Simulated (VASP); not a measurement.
# Si: single point with PBE

The system is Si.

```xyz
6
Lattice="2.7155 -2.7155 0.0000 2.7155 0.0000 -2.7155 5.4309 5.4309 5.4309" Properties=species:S:1:pos:R:3 pbc="T T T"
Si    8.1464    2.7155    2.7155
Si    5.4309    0.0000    2.7155
Si    2.7155    0.0000    0.0000
Si    4.0732   -1.3577   -1.3577
Si    9.5041    1.3577    1.3577
Si    4.0732    1.3577    1.3577
```

- Program: VASP 6.6.1
- Task: single point
- Functional: PBE
- Potentials or basis: VASP PAW PBE potentials, release 64 (Si)
- Cutoff: 500 eV
- k mesh: 8 × 8 × 3
- Occupations: gaussian, width 0.05 eV
- Spin: no spin polarisation
- Dipole correction: no
- Further INCAR settings: ALGO = Normal; EDIFF = 1e-06; NBANDS = 21

The pressure is 1.9 GPa and the band gap on the k mesh is 0.69 eV.

Levels at points of the mesh, in eV from the valence-band top:
| k point | band 9 | band 10 | band 11 | band 12 | band 13 | band 14 | band 15 | band 16 |
| --- | --- | --- | --- | --- | --- | --- | --- | --- |
| (0.00, 0.00, 0.00) | -1.00 | 0.00 | 0.00 | 0.00 | 1.77 | 1.77 | 2.57 | 2.57 |
| (0.50, 0.00, 0.00) | -2.77 | -2.77 | -1.77 | -1.77 | 0.71 | 0.71 | 2.04 | 2.04 |

Wall time 52 s on 1 thread of Intel(R) Xeon(R) Processor (Emerald Rapids) (shared host), peak memory 0.22 GiB.

A k mesh can miss the band edges. A hybrid or GW would open this gap; PBE tends to underestimate it.
